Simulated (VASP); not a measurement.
Write the native input for VASP 6.6.1 that does the following.

```yaml
Task: single point
Functional: PBE
Potentials_or_basis: VASP PAW PBE potentials, release 64 (Ga_d, Sn_d, O)
Cutoff: 600 eV
k_mesh: 3 × 3 × 3
Occupations: gaussian, width 0.15 eV
Spin: no spin polarisation
Dipole_correction: no
Further_INCAR_settings: ALGO = Normal; EDIFF = 1e-06; NBANDS = 41
```

The structure of Ga2SnO4 lies in POSCAR:

```
Ga2SnO4
1.0
    0.0000000000      4.3642351983      6.2193097000
    2.7069785594      0.0000000000      6.2193097000
    2.7069785594      4.3642351983      0.0000000000
Ga Sn O
2 1 4
Direct
    0.1106818315      0.3893181685      0.1106818315
    0.3893181685      0.1106818315      0.3893181685
    0.5000000000      0.5000000000      0.5000000000
    0.5877967325      0.9122032675      0.5877967325
    0.9122032675      0.5877967325      0.9122032675
    0.8745577982      0.1254422018      0.1254422018
    0.1254422018      0.8745577982      0.8745577982
```

The cell was generated, and may not be a known phase.

One way to write it, as run:

INCAR

```
SYSTEM = Ga2SnO4
PREC = Accurate
ENCUT = 600
EDIFF = 1E-6
ISMEAR = 0
SIGMA = 0.15
LREAL = .FALSE.
LASPH = .TRUE.
NELM = 120
ALGO = Normal
ISIF = 2
LWAVE = .FALSE.
LCHARG = .FALSE.
GGA = PE
NBANDS = 41
GGA_COMPAT = .FALSE.
```

KPOINTS

```
Automatic mesh
0
G
  3 3 3
  0 0 0
```

Potentials or basis: VASP PAW PBE potentials, release 64 (Ga_d, Sn_d, O).

Launch:

```sh
$ cat potpaw_PBE.64/Ga_d/POTCAR potpaw_PBE.64/Sn_d/POTCAR potpaw_PBE.64/O/POTCAR > POTCAR
$ mpirun -np 1 vasp_std > vasp.out
```

It gave:

```yaml
Pressure: 0.1 GPa
Largest_force: 0.260 eV/Å
Band_gap_on_the_k_mesh: 1.03 eV (least direct gap 1.11 eV)
```

Caveat: the k points lie up to 0.49 Å⁻¹ apart; spin-orbit coupling is left out, which moves the levels of the heavy elements.

It took 3.5 min on 1 thread of Intel Xeon 8481C, with other jobs on the host, peak memory 0.38 GiB.
